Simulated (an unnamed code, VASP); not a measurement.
**One calculation of BiTe, two programs**

```
Bi Te
1.0
     2.39925    1.38521    3.19511
    -2.39925    1.38521    3.19511
     0.00000   -2.77041    3.19511
Bi Te
1 1
Cartesian
  0.0000 0.0000 4.7927
  0.0000 0.0000 0.0000
```

Alike in both runs: task single point; functional PBEsol; k mesh 18 × 18 × 18; occupations gaussian, width 0.15 eV; no spin polarisation.

|  | VASP | unnamed code |
| --- | --- | --- |
| version | VASP 6.6.1 | unnamed code |
| potentials or method | VASP PAW PBE potentials, release 64 (Bi_d, Te) | scalar-relativistic, plane waves, PAW |
| plane-wave cutoff (eV) | 520 | 420 |
| valence electrons in the cell | 21 | 31 |

```csv
,VASP,unnamed code,unnamed code less VASP
gap on the k mesh at the Fermi level (eV),none,none,-
pressure (GPa),0.0,0.0,+0.01
```

VASP's potentials were made for PBE, not for PBEsol. A gap of «none» marks a metal or a gap that the smearing closes. VASP's potentials hold 21 valence electrons a cell and the unnamed code's 31, so a difference there can come from the potentials and not from the codes.

Spin-orbit coupling is off throughout.

Run times:

- unnamed code: 25 s of wall time on 1 thread of an Intel Xeon 6975P-C (Granite Rapids), started by `dft run input.yaml --threads 1 --pin off --max-ram 2560MiB --backend cpu --events-out ev --progress --plain --runs-dir out`.

Each time is that of a single run on a host shared with other jobs, which can slow it. A time includes anything else that the run computed. The unnamed code was a development build. These times show the scale of the cost.
